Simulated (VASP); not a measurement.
# Ca in VASP: single point with PBE

Aim: the single point of Ca with PBE.

Everything below comes from runs of VASP 6.6.1. Logs are shortened: lines on timing, memory, paths and dates and some standing lists are left out, and cuts for length are marked.

## Step 1: The cell of the first run

The cell holds a sublattice, 1 atom: a = 4.151 Å, b = 4.151 Å, c = 4.800 Å, α = 90.00°, β = 90.00°, γ = 120.00°.

## Step 2: Single point, PBE

INCAR

```
SYSTEM = Ca
ALGO = Normal
EDIFF = 1E-6
ENCUT = 400
GGA = PE
GGA_COMPAT = .False.
ISIF = 2
ISMEAR = 0
LASPH = .True.
LCHARG = .False.
LREAL = .False.
LWAVE = .False.
NBANDS = 11
NELM = 120
PREC = Accurate
SIGMA = 0.1
```

KPOINTS

```
k-points
0
Gamma
  9 9 8
  0 0 0
```

POSCAR

```
Ca
1.0
    4.1509000000      0.0000000000      0.0000000000
   -2.0754500000      3.5947848486      0.0000000000
    0.0000000000      0.0000000000      4.7995000000
Ca
1
Direct
    0.3333333333      0.6666666667      0.0000000000
```

Potentials or basis: VASP PAW PBE potentials, release 64 (Ca_sv).

Started as:

```sh
$ cat potpaw_PBE.64/Ca_sv/POTCAR > POTCAR
$ mpirun -np 1 vasp_std > vasp.out
```

OUTCAR:

```text
SYSTEM = Ca
   EDIFF = 1E-6
   ENCUT = 400
   GGA = PE
   ISIF = 2
   ISMEAR = 0
   LASPH = .True.
   LREAL = .False.
   NELM = 120
   PREC = Accurate

 ion  position               nearest neighbor table
   1  0.333  0.667  0.000-

  LATTYP: Found a hexagonal cell.
 ALAT       =     4.1509000000
 C/A-ratio  =     1.1562552699

  Lattice vectors:

 A1 = (   4.1509000000,   0.0000000000,   0.0000000000)
 A2 = (  -2.0754500000,   3.5947848486,   0.0000000000)
 A3 = (   0.0000000000,   0.0000000000,   4.7995000000)

Analysis of symmetry for initial positions (statically):
=====================================================================
 Subroutine PRICEL returns:
 Original cell was already a primitive cell.

 Routine SETGRP: Setting up the symmetry group for a
 hexagonal supercell.

 Subroutine GETGRP returns: Found 24 space group operations
 (whereof 12 operations were pure point group operations)
 out of a pool of 24 trial point group operations.

The static configuration has the point symmetry D_3h.
 The point group associated with its full space group is D_6h.

Analysis of symmetry for dynamics (positions and initial velocities):
=====================================================================
 Subroutine PRICEL returns:
 Original cell was already a primitive cell.

 Routine SETGRP: Setting up the symmetry group for a
 hexagonal supercell.

 Subroutine GETGRP returns: Found 24 space group operations
 (whereof 12 operations were pure point group operations)
 out of a pool of 24 trial point group operations.

The dynamic configuration has the point symmetry D_3h.
 The point group associated with its full space group is D_6h.

 Subroutine INISYM returns: Found 24 space group operations
 (whereof 12 operations are pure point group operations),
 and found     1 'primitive' translations

----------------------------------------------------------------------------------------

                                     Primitive cell

  volume of cell :      71.6162

  direct lattice vectors                    reciprocal lattice vectors
     4.150900000  0.000000000  0.000000000     0.240911610  0.139090383  0.000000000
    -2.075450000  3.594784849  0.000000000     0.000000000  0.278180765  0.000000000
     0.000000000  0.000000000  4.799500000     0.000000000  0.000000000  0.208355037

  length of vectors
     4.150900000  4.150900000  4.799500000     0.278180765  0.278180765  0.208355037

  position of ions in fractional coordinates (direct lattice)
     0.333333333  0.666666667  0.000000000

  ion indices of the primitive-cell ions
   primitive index   ion index
                 1           1

----------------------------------------------------------------------------------------

 KPOINTS: k-points

Automatic generation of k-mesh.
 Grid dimensions read from file:
 generate k-points for:    9    9    8

 Generating k-lattice:

  Cartesian coordinates                     Fractional coordinates (reciprocal lattice)
     0.026767957  0.015454487  0.000000000     0.111111111  0.000000000  0.000000000
     0.000000000  0.030908974  0.000000000     0.000000000  0.111111111  0.000000000
     0.000000000  0.000000000  0.026044380     0.000000000  0.000000000  0.125000000

  Length of vectors
     0.030908974  0.030908974  0.026044380

  Shift w.r.t. Gamma in fractional coordinates (k-lattice)
     0.000000000  0.000000000  0.000000000

 Subroutine IBZKPT returns following result:
 ===========================================

 Found     60 irreducible k-points:

 Following reciprocal coordinates:
            Coordinates               Weight
  0.000000  0.000000  0.000000      1.000000
  0.111111 -0.000000  0.000000      6.000000
  0.222222 -0.000000  0.000000      6.000000
  0.333333  0.000000  0.000000      6.000000
  0.444444 -0.000000  0.000000      6.000000
  0.111111  0.111111  0.000000      6.000000
[... 16 lines left out ...]
  0.333333  0.222222  0.125000     24.000000
  0.333333  0.333333  0.125000      4.000000
 [... further k-points ...]
   k-points           NKPTS =     60   k-points in BZ     NKDIM =     60   number of bands    NBANDS=     11
   number of dos      NEDOS =    301   number of ions     NIONS =      1
   total plane-waves  NPLWV =  25088
   dimension x,y,z NGX =    28 NGY =   28 NGZ =   32
   dimension x,y,z NGXF=    56 NGYF=   56 NGZF=   64
   ions per type =               1
   NGX,Y,Z   is equivalent  to a cutoff of  11.21, 11.21, 11.08 a.u.
   NGXF,Y,Z  is equivalent  to a cutoff of  22.43, 22.43, 22.17 a.u.
 SYSTEM =  Ca
   PREC   = accura    normal or accurate (medium, high low for compatibility)
   ISTART =      0    job   : 0-new  1-cont  2-samecut
   ICHARG =      2    charge: 1-file 2-atom 10-const
   ISPIN  =      1    spin polarized calculation?
   LNONCOLLINEAR =      F non collinear calculations
   LSORBIT =      F    spin-orbit coupling
   LASPH  =      T    aspherical Exc in radial PAW
   ENCUT  =  400.0 eV  29.40 Ry    5.42 a.u.   6.77  6.77  7.83*2*pi/ulx,y,z
   NELM   =    120;   NELMIN=  2; NELMDL= -5     # of ELM steps
   EDIFF  = 0.1E-05   stopping-criterion for ELM
   LREAL  =      F    real-space projection
   EDIFFG = 0.1E-04   stopping-criterion for IOM
   NSW    =      0    number of steps for IOM
   IBRION =     -1    ionic relax: 0-MD 1-quasi-New 2-CG
   NFREE  =      0    steps in history (QN), initial steepest desc. (CG)
   ISIF   =      2    stress and relaxation
   ISYM   =      2    0-nonsym 1-usesym 2-fastsym
   POTIM  = 0.5000    time-step for ionic-motion
   TEBEG  =    0.0;   TEEND  =   0.0 temperature during run
   PSTRESS=    0.0 pullay stress
   NELECT =      10.0000    total number of electrons
   NUPDOWN=      -1.0000    fix difference up-down
   EMIN   =  10.00;   EMAX   =-10.00  energy-range for DOS
   EFERMI =   0.00;   METHOD = LEGACY
   ISMEAR =     0;   SIGMA  =   0.10  broadening in eV -4-tet -1-fermi 0-gaus
   EFERMI_NEDOS =   21; number of points for ismear=-14 and -15
   IALGO  =     38    algorithm
   IMIX   =      4    mixing-type and parameters
     AMIX     =   0.40;   BMIX     =  1.00
     AMIX_MAG =   1.60;   BMIX_MAG =  1.00
  volume/ion in A,a.u.               =      71.62       483.29
  Fermi-wavevector in a.u.,A,eV,Ry     =   0.849320  1.604981  9.814476  0.721344
  Thomas-Fermi vector in A             =   1.965122
   LORBIT       =      0    0 simple, 1 ext, 2 COOP (PROOUT), +10 PAW based schemes
   GGA     = PE    functional components
   LHFCALC =     F    Hartree Fock is set to
   AEXX    =    0.0000 exact exchange contribution
   IVDW    =     0    specifies the selected vdW correction
   LEPSILON=     F    determine dielectric tensor
   LRPA    =     F    only Hartree local field effects (RPA)
 non-spin polarized calculation
 Gauss-broadening in eV      SIGMA  =   0.10
  energy-cutoff  :      400.00
  volume of cell :       71.62
 maximum number of plane-waves:      1332
 NGX is ok and might be reduce to    28
   NGX = 13   NGY = 13   NGZ = 15

 number of electron      10.0000000 magnetization

 number of electron       9.9999997 magnetization

 Free energy of the ion-electron system (eV)
  ---------------------------------------------------
  ext. energy  EPLUGINS =         0.00000000
  ---------------------------------------------------
  free energy    TOTEN  =        -1.36062709 eV

  energy without entropy =       -1.35509987  energy(sigma->0) =       -1.35786348

 E-fermi :   0.2286     XC(G=0):  -6.1864

 val. band max:        0.2034651673   @ k =   0.4444  -0.0000   0.5000
 cond. band min:       0.2343436299   @ k =   0.2222  -0.0000   0.3750
 fundamental gap:      0.0308784626
 Fermi energy:         0.2286034919

 k-point     1 :       0.0000    0.0000    0.0000
  band No.  band energies     occupation
      1     -42.8415      2.00000
      2     -23.8405      2.00000
      3     -23.7368      2.00000
      4     -23.7368      2.00000
      5      -2.8878      2.00000
      6       0.9532      0.00000
      7       1.9989      0.00000
      8       1.9989      0.00000
      9       2.8768      0.00000
     10       2.8768      0.00000
     11       3.7592      0.00000

 k-point     2 :       0.1111   -0.0000    0.0000
  band No.  band energies     occupation
      1     -42.8411      2.00000
      2     -23.8398      2.00000
      3     -23.7427      2.00000
      4     -23.7383      2.00000
      5      -2.7264      2.00000
      6       1.0299      0.00000
      7       1.8467      0.00000
      8       2.1049      0.00000
      9       2.5831      0.00000
     10       2.8527      0.00000
     11       4.1930      0.00000

 k-point     3 :       0.2222   -0.0000    0.0000
  band No.  band energies     occupation
      1     -42.8400      2.00000
      2     -23.8381      2.00000
      3     -23.7576      2.00000
      4     -23.7420      2.00000
      5      -2.2553      2.00000
      6       1.2142      0.00000
      7       1.4852      0.00000
      8       2.1917      0.00000
      9       2.4039      0.00000
     10       2.7927      0.00000
     11       4.9878      0.00000

 k-point     4 :       0.3333    0.0000    0.0000
  band No.  band energies     occupation
      1     -42.8388      2.00000
      2     -23.8362      2.00000
      3     -23.7745      2.00000
      4     -23.7462      2.00000
      5      -1.5198      2.00000
      6       1.0074      0.00000
      7       1.3938      0.00000
      8       1.9145      0.00000
      9       2.7262      0.00000
     10       2.8255      0.00000
     11       4.4724      0.00000
[... 239 lines left out ...]
 k-point    22 :       0.2222    0.2222    0.1250
  band No.  band energies     occupation
      1     -42.8382      2.00000
      2     -23.8361      2.00000
      3     -23.7754      2.00000
      4     -23.7544      2.00000
      5      -0.9997      2.00000
      6       0.9276      0.00000
      7       1.4566      0.00000
      8       1.8249      0.00000
      9       2.4503      0.00000
     10       3.0908      0.00000
     11       4.1852      0.00000

 k-point    23 :       0.3333    0.2222    0.1250
  band No.  band energies     occupation
      1     -42.8377      2.00000
      2     -23.8351      2.00000
      3     -23.7793      2.00000
      4     -23.7611      2.00000
      5      -0.1474      2.00000
      6       0.5695      0.00000
      7       1.3580      0.00000
      8       1.8159      0.00000
      9       2.2769      0.00000
     10       3.4451      0.00000
     11       3.4738      0.00000

 k-point    24 :       0.3333    0.3333    0.1250
  band No.  band energies     occupation
      1     -42.8374      2.00000
      2     -23.8348      2.00000
      3     -23.7720      2.00000
      4     -23.7720      2.00000
      5       0.4635      0.00089
      6       0.4635      0.00089
      7       1.0466      0.00000
      8       2.0063      0.00000
      9       2.0063      0.00000
     10       3.1680      0.00000
     11       3.9269      0.00000

 [... further k-points ...]

------------------------ aborting loop because EDIFF is reached ----------------------------------------

  FORCE on cell =-STRESS in cart. coord.  units (eV):
  Direction    XX          YY          ZZ          XY          YZ          ZX
  --------------------------------------------------------------------------------------
  -------------------------------------------------------------------------------------
  Total       -0.9678864     -0.9678864     -1.0251993      0.0000000     -0.0000000      0.0000000
  in kB      -21.6532847    -21.6532847    -22.9354729      0.0000000     -0.0000000      0.0000000
  external PRESSURE =     -22.0806808 kB  Pullay stress =       0.0000000 kB

 VOLUME and BASIS-vectors are now :
 -----------------------------------------------------------------------------
  energy-cutoff  :      400.00
  volume of cell :       71.62
      direct lattice vectors                 reciprocal lattice vectors
     4.150900000  0.000000000  0.000000000     0.240911610  0.139090383  0.000000000
    -2.075450000  3.594784849  0.000000000     0.000000000  0.278180765  0.000000000
     0.000000000  0.000000000  4.799500000     0.000000000  0.000000000  0.208355037

 POSITION                                       TOTAL-FORCE (eV/Angst)
 -----------------------------------------------------------------------------------
     -0.00000      2.39652      0.00000         0.000000      0.000000      0.000000
 -----------------------------------------------------------------------------------
    total drift:                                0.000000     -0.000000     -0.000000

  FREE ENERGIE OF THE ION-ELECTRON SYSTEM (eV)
  ---------------------------------------------------
  free  energy   TOTEN  =        -1.3606270901 eV

  energy  without entropy=       -1.3550998707  energy(sigma->0) =       -1.35786348
```

Wall time 39 s (1 thread of Intel Xeon 8259CL, shared host); peak memory 0.18 GiB.

What came out:

```yaml
Free_energy: -1.3606 eV
Pressure: -2.2 GPa
Band_gap_on_the_k_mesh: zero (bands 5 and 6 overlap by 1.44 eV)
```

Levels at points of the mesh, in eV from the Fermi level:
| k point | band 2 | band 3 | band 4 | band 5 | band 6 | band 7 | band 8 | band 9 |
| --- | --- | --- | --- | --- | --- | --- | --- | --- |
| (0.00, 0.00, 0.00) | -24.07 | -23.97 | -23.97 | -3.12 | 0.72 | 1.77 | 1.77 | 2.65 |
| (0.00, 0.00, 0.50) | -24.08 | -23.97 | -23.97 | -2.09 | -0.68 | 1.83 | 1.83 | 2.41 |

The gap in the log of VASP goes by the Fermi energy; the results here count the filled bands.